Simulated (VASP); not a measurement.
GaP, 4 atoms in the cell. The cell holds a slab with vacuum, 4 atoms: a = 3.881 Å, b = 3.881 Å, c = 18.294 Å, α = 90.00°, β = 90.00°, γ = 120.00°. 

* Program: VASP 6.6.1
* Task: single point
* Functional: PBE
* Dispersion: D3(BJ)
* Potentials or basis: VASP PAW PBE potentials, release 64 (Ga_d, P)
* Cutoff: 400 eV
* k mesh: 9 × 9 × 1
* Occupations: gaussian, width 0.05 eV
* Spin: no spin polarisation
* Dipole correction: yes
* Further INCAR settings: ALGO = Normal; EDIFF = 1e-06; NBANDS = 26; NELMDL = -8

Potentials or basis: VASP PAW PBE potentials, release 64 (Ga_d, P).

Launch:

```bash
$ cat potpaw_PBE.64/Ga_d/POTCAR potpaw_PBE.64/P/POTCAR > POTCAR
$ mpirun -np 1 vasp_std > vasp.out
```

Hardware: 1 thread of Intel Xeon 8259CL, with other jobs on the host.

How long does it take, and how much memory?

Run time: 100 s on 1 thread of Intel Xeon 8259CL (shared host), peak memory 0.31 GiB. Counts: scf iterations 25, k points 12.
